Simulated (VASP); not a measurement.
Set up this calculation in VASP 6.6.1, as the native input.

- Task: single point
- Functional: PBEsol
- Potentials or basis: VASP PAW PBE potentials, release 64 (Ba_sv)
- Cutoff: 520 eV
- k mesh: 9 × 9 × 14
- Occupations: gaussian, width 0.15 eV
- Spin: no spin polarisation
- Dipole correction: no
- Further INCAR settings: ALGO = Fast; EDIFF = 1e-06; NBANDS = 17

The structure of Ba lies in POSCAR:

```
Ba
1.0
    7.1932422879      0.0000000000      0.0000000000
   -3.5966211440      6.2295305569      0.0000000000
    0.0000000000      0.0000000000      3.6980088286
Ba
2
Direct
    0.3333333333      0.6666666667      0.5000000000
    0.6666666667      0.3333333333      0.5000000000
```

This isn't the form of Ba at room conditions, which is bcc.

This cell differs from its parent crystal: ratio of the length along z to the lengths across it x 0.92, volume and fractional coordinates fixed.

The input as run:

INCAR

```
  PREC = Accurate
  ENCUT = 520
  EDIFF = 1E-6
  ISMEAR = 0
  SIGMA = 0.15
  LREAL = False
  LASPH = True
  NELM = 60
  ALGO = Fast
  ISIF = 2
  LWAVE = False
  LCHARG = True
  GGA = PS
  LELF = True
  LVHAR = True
  NBANDS = 17
```

KPOINTS

```
regular mesh
0
Gamma
  9 9 14
```

Potentials or basis: VASP PAW PBE potentials, release 64 (Ba_sv).

Launch:

```console
$ cat potpaw_PBE.64/Ba_sv/POTCAR > POTCAR
$ mpirun -np 1 vasp_std > vasp.out
```

Results of the run:

```json
{"Pressure": "0.0 GPa", "Band gap on the k mesh": "zero (bands 10 and 11 overlap by 0.88 eV)"}
```

Caveat: the PAW data sets were made with another functional, which shifts forces and pressure a little; spin-orbit coupling is left out, which moves the levels of the heavy elements.

It took 9.8 min on 1 thread of Oxide Virtual Turin-like Processor, with other jobs on the host, peak memory 0.38 GiB.
